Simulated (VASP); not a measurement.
IrRh3, 4 atoms in the cell. It takes space group Pm-3m (No. 221, cubic). Conventional cell: a = 3.817 Å, b = 3.817 Å, c = 3.817 Å, α = 90.00°, β = 90.00°, γ = 90.00°. Within 3.6 Å of Ir (site symmetry m-3m) lie 12 Rh at 2.70 Å. Within 3.6 Å of Rh (site symmetry 4/mmm) lie 4 Ir at 2.70 Å and 8 Rh at 2.70 Å. 

```yaml
Program: VASP 6.6.1
Task: single point
Functional: PBEsol
Potentials_or_basis: VASP PAW PBE potentials, release 64 (Ir, Rh_pv)
Cutoff: 500 eV
k_mesh: 7 × 7 × 7
Occupations: methfessel-paxton, width 0.5 eV
Spin: no spin polarisation
Dipole_correction: no
Further_INCAR_settings: ALGO = Normal; EDIFF = 1e-06; NBANDS = 35
```

Potentials or basis: VASP PAW PBE potentials, release 64 (Ir, Rh_pv).

Command:

```console
$ cat potpaw_PBE.64/Ir/POTCAR potpaw_PBE.64/Rh_pv/POTCAR > POTCAR
$ mpirun -np 1 vasp_std > vasp.out
```

Hardware: 1 thread of Intel Xeon 8481C (shared host).

**Question.** Estimate the wall time of this run.

**Answer.** Wall time 35 s on 1 thread of Intel Xeon 8481C, with other jobs on the host, peak memory 0.17 GiB. Counts: scf iterations 12, k points 20.
